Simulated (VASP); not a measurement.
# Ti4Pb5O12 (a cell with a defect) in VASP: single point with PBEsol

Aim: the single point of Ti4Pb5O12 (a cell with a defect) with PBEsol.

All numbers are computed with VASP 6.6.1; they aren't measurements. Logs are shortened: lines on timing, memory, paths and dates and some standing lists are left out, and cuts for length are marked.

### 1 The cell of the first run

The cell holds a defect, 21 atoms: a = 6.867 Å, b = 6.867 Å, c = 6.867 Å, α = 109.47°, β = 109.47°, γ = 109.47°.

### 2 Single point, PBEsol

INCAR

```
ALGO = Normal ; EDIFF = 1E-6
ENCUT = 520 ; GGA = PS
GGA_COMPAT = False ; ISIF = 2
ISMEAR = -1 ; LASPH = True
LCHARG = True ; LELF = True
LREAL = False ; LVHAR = True
LWAVE = False ; NBANDS = 111
NELM = 120 ; PREC = Accurate
SIGMA = 0.02
```

KPOINTS

```
k-points
0
Gamma
  2 2 2
```

POSCAR

```
Ti4Pb5O12
1.0
   -3.9646000000      3.9646000000      3.9646000000
    3.9646000000     -3.9646000000      3.9646000000
    3.9646000000      3.9646000000     -3.9646000000
Ti Pb O
4 5 12
Direct
    0.4999819486      0.4887697578      0.5017326564
    0.0079454606     -0.0198679082      0.5077717735
    0.0014157191      0.4888594953     -0.0004736078
    0.4857832407     -0.0135547022     -0.0145010190
    0.0049574240      0.0057227014      0.0121053707
    0.5399968962      0.5734081926      0.0413011768
    0.5123456254      0.0063825309      0.5051186019
   -0.1636344419      0.4809854598      0.3359811783
    0.1454674717      0.4620519403      0.6448154877
    0.4529419610      0.2236672917      0.2148748289
    0.2199089149      0.4792024449      0.2702596416
    0.2786766939      0.2128403754      0.5160453738
   -0.0073480779      0.7489113673      0.2112358310
    0.7694668242      0.0193795505      0.2694946607
    0.7118107531      0.7491224307      0.4932848822
    0.0164382329      0.2131868405      0.7785754609
    0.7704117326      0.4788711830      0.7193444378
    0.7149736232      0.2235356701     -0.0473583881
    0.5397417711      0.7502532976      0.7833926301
    0.2201600112     -0.0737233177      0.7198385815
    0.2830165156      0.7503600982      0.0391019411
```

Potentials or basis: VASP PAW PBE potentials, release 64 (Ti_sv, Pb_d, O).

Started as:

```sh
$ cat potpaw_PBE.64/Ti_sv/POTCAR potpaw_PBE.64/Pb_d/POTCAR potpaw_PBE.64/O/POTCAR > POTCAR
$ mpirun -np 1 vasp_std > vasp.out
```

OUTCAR:

```text
EDIFF = 1E-6
   ENCUT = 520
   GGA = PS
   ISIF = 2
   ISMEAR = -1
   LASPH = True
   LREAL = False
   NELM = 120
   PREC = Accurate

 ion  position               nearest neighbor table
   1  0.500  0.489  0.502-  15 1.93  17 2.00  11 2.01  19 2.01  10 2.02  12 2.05   9 2.89   8 2.90
                             7 3.35   5 3.36   6 3.45   6 3.48   5 3.51   7 3.52
   2  0.008  0.980  0.508-  20 1.92  12 1.98  16 1.98  14 2.06  13 2.07  15 2.07   9 2.82   8 2.87
                             6 3.09   7 3.41   5 3.42   5 3.46   7 3.46
   3  0.001  0.489  1.000-  13 1.92  11 2.00  17 2.01  21 2.01  18 2.02  16 2.05   9 2.89   8 2.90
                             5 3.36   7 3.36   6 3.44   6 3.49   7 3.51   5 3.51
   4  0.486  0.986  0.985-  20 1.90  19 1.98  21 1.98  18 1.99  10 1.99  14 2.13   8 2.89   9 3.01
                             6 3.11   7 3.41   5 3.41   5 3.46   7 3.47
   5  0.005  0.006  0.012-  16 2.48  10 2.52  13 2.56  19 2.61  11 2.67  14 2.76  12 2.85  18 2.87
                            20 2.88  15 2.92  17 2.97  21 2.99   3 3.36   1 3.36   4 3.41   2 3.42
   6  0.540  0.573  0.041-  21 2.45  19 2.46  14 2.50  15 2.57  13 2.57   8 2.76   9 2.77  10 3.00
                            18 3.00  16 3.01  12 3.02   2 3.09   4 3.11   3 3.44   1 3.45   1 3.48
   7  0.512  0.006  0.505-  12 2.47  18 2.51  15 2.57  21 2.62  17 2.66  14 2.76  16 2.85  10 2.87
                            20 2.88  13 2.92  11 2.97  19 3.00   1 3.35   3 3.36   4 3.41   2 3.41
   8  0.836  0.481  0.336-  18 2.28  10 2.28  13 2.37  15 2.37   9 2.53   6 2.76  20 2.80  11 2.82
                            17 2.82   2 2.87   4 2.89  14 2.90   3 2.90   1 2.90   7 4.04   5 4.04
   9  0.145  0.462  0.645-  12 2.26  16 2.26  19 2.37  21 2.37   8 2.53   6 2.77  14 2.77  11 2.82
                            17 2.82   2 2.82  20 2.89   1 2.89   3 2.89   4 3.01   5 3.97   7 3.97
  10  0.453  0.224  0.215-   4 1.99   1 2.02   8 2.28   5 2.52   7 2.87   6 3.00
  11  0.220  0.479  0.270-   3 2.00   1 2.01   5 2.67   9 2.82   8 2.82   7 2.97
  12  0.279  0.213  0.516-   2 1.98   1 2.05   9 2.26   7 2.47   5 2.85   6 3.02
  13  0.993  0.749  0.211-   3 1.92   2 2.07   8 2.37   5 2.56   6 2.57   7 2.92
  14  0.769  0.019  0.269-   2 2.06   4 2.13   6 2.50   7 2.76   5 2.76   9 2.77   8 2.90
  15  0.712  0.749  0.493-   1 1.93   2 2.07   8 2.37   6 2.57   7 2.57   5 2.92
  16  0.016  0.213  0.779-   2 1.98   3 2.05   9 2.26   5 2.48   7 2.85   6 3.01
  17  0.770  0.479  0.719-   1 2.00   3 2.01   7 2.66   9 2.82   8 2.82   5 2.97
  18  0.715  0.224  0.953-   4 1.99   3 2.02   8 2.28   7 2.51   5 2.87   6 3.00
  19  0.540  0.750  0.783-   4 1.98   1 2.01   9 2.37   6 2.46   5 2.61   7 3.00
  20  0.220  0.926  0.720-   4 1.90   2 1.92   8 2.80   7 2.88   5 2.88   9 2.89
  21  0.283  0.750  0.039-   4 1.98   3 2.01   9 2.37   6 2.45   7 2.62   5 2.99

  LATTYP: Found a body centered cubic cell.
 ALAT       =     7.9292000000

  Lattice vectors:

 A1 = (  -3.9646000000,   3.9646000000,   3.9646000000)
 A2 = (   3.9646000000,  -3.9646000000,   3.9646000000)
 A3 = (   3.9646000000,   3.9646000000,  -3.9646000000)

Analysis of symmetry for initial positions (statically):
=====================================================================
 Subroutine PRICEL returns:
 Original cell was already a primitive cell.

 Routine SETGRP: Setting up the symmetry group for a
 body centered cubic supercell.

 Subroutine GETGRP returns: Found  1 space group operations
 (whereof  1 operations were pure point group operations)
 out of a pool of 48 trial point group operations.

The static configuration has the point symmetry C_1 .

Analysis of symmetry for dynamics (positions and initial velocities):
=====================================================================
 Subroutine PRICEL returns:
 Original cell was already a primitive cell.

 Routine SETGRP: Setting up the symmetry group for a
 body centered cubic supercell.

 Subroutine GETGRP returns: Found  1 space group operations
 (whereof  1 operations were pure point group operations)
 out of a pool of 48 trial point group operations.

The dynamic configuration has the point symmetry C_1 .

 Subroutine INISYM returns: Found  1 space group operations
 (whereof  1 operations are pure point group operations),
 and found     1 'primitive' translations

----------------------------------------------------------------------------------------

                                     Primitive cell

  volume of cell :     249.2632

  direct lattice vectors                    reciprocal lattice vectors
    -3.964600000  3.964600000  3.964600000     0.000000000  0.126116128  0.126116128
     3.964600000 -3.964600000  3.964600000     0.126116128  0.000000000  0.126116128
     3.964600000  3.964600000 -3.964600000     0.126116128  0.126116128  0.000000000

  length of vectors
     6.866888632  6.866888632  6.866888632     0.178355138  0.178355138  0.178355138

[... 61 lines left out ...]

  Length of vectors
     0.089177569  0.089177569  0.089177569

  Shift w.r.t. Gamma in fractional coordinates (k-lattice)
     0.000000000  0.000000000  0.000000000

 Subroutine IBZKPT returns following result:
 ===========================================

 Found      8 irreducible k-points:

 Following reciprocal coordinates:
            Coordinates               Weight
  0.000000  0.000000  0.000000      1.000000
  0.500000  0.000000  0.000000      1.000000
  0.000000  0.500000  0.000000      1.000000
  0.000000  0.000000  0.500000      1.000000
  0.500000  0.000000  0.500000      1.000000
  0.500000  0.500000  0.000000      1.000000
  0.000000  0.500000  0.500000      1.000000
  0.500000  0.500000  0.500000      1.000000
   k-points           NKPTS =      8   k-points in BZ     NKDIM =      8   number of bands    NBANDS=    111
   number of dos      NEDOS =    301   number of ions     NIONS =     21
   total plane-waves  NPLWV = 157464
   dimension x,y,z NGX =    54 NGY =   54 NGZ =   54
   dimension x,y,z NGXF=   108 NGYF=  108 NGZF=  108
   ions per type =               4   5  12
   NGX,Y,Z   is equivalent  to a cutoff of  13.07, 13.07, 13.07 a.u.
   NGXF,Y,Z  is equivalent  to a cutoff of  26.15, 26.15, 26.15 a.u.
 SYSTEM =  unknown system
   PREC   = accura    normal or accurate (medium, high low for compatibility)
   ISTART =      0    job   : 0-new  1-cont  2-samecut
   ICHARG =      2    charge: 1-file 2-atom 10-const
   ISPIN  =      1    spin polarized calculation?
   LNONCOLLINEAR =      F non collinear calculations
   LSORBIT =      F    spin-orbit coupling
   LASPH  =      T    aspherical Exc in radial PAW
   ENCUT  =  520.0 eV  38.22 Ry    6.18 a.u.  12.77 12.77 12.77*2*pi/ulx,y,z
   NELM   =    120;   NELMIN=  2; NELMDL= -5     # of ELM steps
   EDIFF  = 0.1E-05   stopping-criterion for ELM
   LREAL  =      F    real-space projection
   EDIFFG = 0.1E-04   stopping-criterion for IOM
   NSW    =      0    number of steps for IOM
   IBRION =     -1    ionic relax: 0-MD 1-quasi-New 2-CG
   NFREE  =      0    steps in history (QN), initial steepest desc. (CG)
   ISIF   =      2    stress and relaxation
   ISYM   =      2    0-nonsym 1-usesym 2-fastsym
   POTIM  = 0.5000    time-step for ionic-motion
   TEBEG  =    0.0;   TEEND  =   0.0 temperature during run
   PSTRESS=    0.0 pullay stress
   NELECT =     190.0000    total number of electrons
   NUPDOWN=      -1.0000    fix difference up-down
   EMIN   =  10.00;   EMAX   =-10.00  energy-range for DOS
   EFERMI =   0.00;   METHOD = LEGACY
   ISMEAR =    -1;   SIGMA  =   0.02  broadening in eV -4-tet -1-fermi 0-gaus
   EFERMI_NEDOS =   21; number of points for ismear=-14 and -15
   IALGO  =     38    algorithm
   IMIX   =      4    mixing-type and parameters
     AMIX     =   0.40;   BMIX     =  1.00
     AMIX_MAG =   1.60;   BMIX_MAG =  1.00
  volume/ion in A,a.u.               =      11.87        80.10
  Fermi-wavevector in a.u.,A,eV,Ry     =   1.495455  2.826000 30.427871  2.236385
  Thomas-Fermi vector in A             =   2.607598
   LORBIT       =      0    0 simple, 1 ext, 2 COOP (PROOUT), +10 PAW based schemes
   GGA     = PS    functional components
   LHFCALC =     F    Hartree Fock is set to
   AEXX    =    0.0000 exact exchange contribution
   IVDW    =     0    specifies the selected vdW correction
   LEPSILON=     F    determine dielectric tensor
   LRPA    =     F    only Hartree local field effects (RPA)
 non-spin polarized calculation
  energy-cutoff  :      520.00
  volume of cell :      249.26
 maximum number of plane-waves:      6724
 NGX is ok and might be reduce to    54

 number of electron     189.9999993 magnetization

 Free energy of the ion-electron system (eV)
  ---------------------------------------------------
  ext. energy  EPLUGINS =         0.00000000
  ---------------------------------------------------
  free energy    TOTEN  =      -154.62172110 eV

  energy without entropy =     -154.61624517  energy(sigma->0) =     -154.61898313

 E-fermi :   9.3919     XC(G=0): -12.2006

 val. band max:        9.3502149779   @ k =   0.5000   0.5000   0.5000
 cond. band min:       9.4509288440   @ k =   0.5000   0.0000   0.0000
 fundamental gap:      0.1007138660
 Fermi energy:         9.3919347922

 k-point     1 :       0.0000    0.0000    0.0000
  band No.  band energies     occupation
      1     -48.7950      2.00000
      2     -48.7933      2.00000
      3     -48.7888      2.00000
      4     -48.7372      2.00000
      5     -25.3154      2.00000
      6     -25.3008      2.00000
[... 869 lines left out ...]
    106      10.9648      0.00000
    107      11.1096      0.00000
 [bands above 107 left out]

------------------------ aborting loop because EDIFF is reached ----------------------------------------

  FORCE on cell =-STRESS in cart. coord.  units (eV):
  Direction    XX          YY          ZZ          XY          YZ          ZX
  --------------------------------------------------------------------------------------
  -------------------------------------------------------------------------------------
  Total       23.1437976     28.2229091     23.1489142     -0.7187689     -0.6960365     -0.1967284
  in kB      148.7603134    181.4070819    148.7932011     -4.6199977     -4.4738817     -1.2645020
  external PRESSURE =     159.6535321 kB  Pullay stress =       0.0000000 kB

 VOLUME and BASIS-vectors are now :
 -----------------------------------------------------------------------------
  energy-cutoff  :      520.00
  volume of cell :      249.26
      direct lattice vectors                 reciprocal lattice vectors
    -3.964600000  3.964600000  3.964600000     0.000000000  0.126116128  0.126116128
     3.964600000 -3.964600000  3.964600000     0.126116128  0.000000000  0.126116128
     3.964600000  3.964600000 -3.964600000     0.126116128  0.126116128  0.000000000

 POSITION                                       TOTAL-FORCE (eV/Angst)
 -----------------------------------------------------------------------------------
      1.94472      2.03362      1.93084        -0.025715     -0.009617      0.023395
      5.86744     -1.84122      1.90422        -0.014085     -0.000670     -0.034988
      5.89524      2.03020     -2.01898        -0.007490      0.015872     -0.012782
      5.89203      1.92218      1.92969         0.024254      0.012418      0.015070
      0.05103      0.04496     -0.00565        -0.008623      0.000589      0.000671
      0.29621      0.03128      4.25046        -0.000194      0.031321     -0.005296
[... 13 lines left out ...]
      5.65334      0.05440      1.69129        -0.018103     -0.023644     -0.014343
      2.00785     -1.69781      3.94190         0.017590      0.016355     -0.018631
 -----------------------------------------------------------------------------------
    total drift:                                0.000487      0.000039      0.000424

  FREE ENERGIE OF THE ION-ELECTRON SYSTEM (eV)
  ---------------------------------------------------
  free  energy   TOTEN  =      -154.6217210960 eV

  energy  without entropy=     -154.6162451681  energy(sigma->0) =     -154.61898313
```

It took 12 min on 1 thread of Oxide Virtual Turin-like, shared host; peak memory 0.47 GiB.

What came out:

| Quantity | Value |
| --- | --- |
| Free energy | -154.6217 eV |
| Pressure | 16.0 GPa |
| Largest force | 0.075 eV/Å |
| Band gap on the k mesh | zero (bands 95 and 96 overlap by 0.42 eV) |

Forces on the atoms (eV/Å):
```
Ti  -0.026 -0.010  0.023
Ti  -0.014 -0.001 -0.035
Ti  -0.007  0.016 -0.013
Ti   0.024  0.012  0.015
Pb  -0.009  0.001  0.001
Pb   0.000  0.031 -0.005
Pb  -0.019  0.012 -0.014
Pb   0.009  0.019 -0.004
Pb   0.018 -0.073  0.000
O    0.016 -0.004 -0.007
O    0.010 -0.011 -0.012
O   -0.009  0.017  0.003
O    0.016 -0.008  0.012
O    0.009 -0.006  0.011
O    0.004 -0.009  0.020
O    0.001  0.014 -0.004
O   -0.007 -0.002  0.005
O   -0.009 -0.007  0.022
O   -0.007  0.016  0.014
O   -0.018 -0.024 -0.014
O    0.018  0.016 -0.019
```

Levels at points of the mesh, in eV from the Fermi level:
```tsv
k point	band 91	band 92	band 93	band 94	band 95	band 96	band 97	band 98
(0.00, 0.00, 0.00)	-2.77	-2.74	-2.64	-1.41	-0.37	-0.33	-0.32	1.06
(0.50, 0.00, 0.00)	-3.06	-2.84	-2.70	-1.01	0.06	0.34	0.42	0.63
(0.00, 0.50, 0.00)	-3.02	-2.81	-2.54	-1.60	0.09	0.44	0.67	0.69
(0.00, 0.00, 0.50)	-3.06	-2.83	-2.70	-1.00	0.06	0.34	0.41	0.63
(0.50, 0.00, 0.50)	-3.14	-2.64	-2.62	-1.66	0.07	0.40	0.66	0.69
(0.50, 0.50, 0.00)	-3.04	-2.83	-2.70	-0.96	-0.09	0.34	0.37	0.63
(0.00, 0.50, 0.50)	-3.04	-2.84	-2.70	-0.97	-0.09	0.34	0.36	0.63
(0.50, 0.50, 0.50)	-2.62	-2.22	-1.92	-1.85	-0.34	-0.09	-0.04	0.77
```

Caveat: the k points lie up to 0.56 Å⁻¹ apart; the PAW data sets were made with another functional, which shifts forces and pressure a little; spin-orbit coupling is left out, which moves the levels of the heavy elements; semilocal functionals often make such compounds metallic where correlation or magnetic order opens a gap, which also shifts bond lengths.

The gap in the log of VASP goes by the Fermi energy; the results here count the filled bands.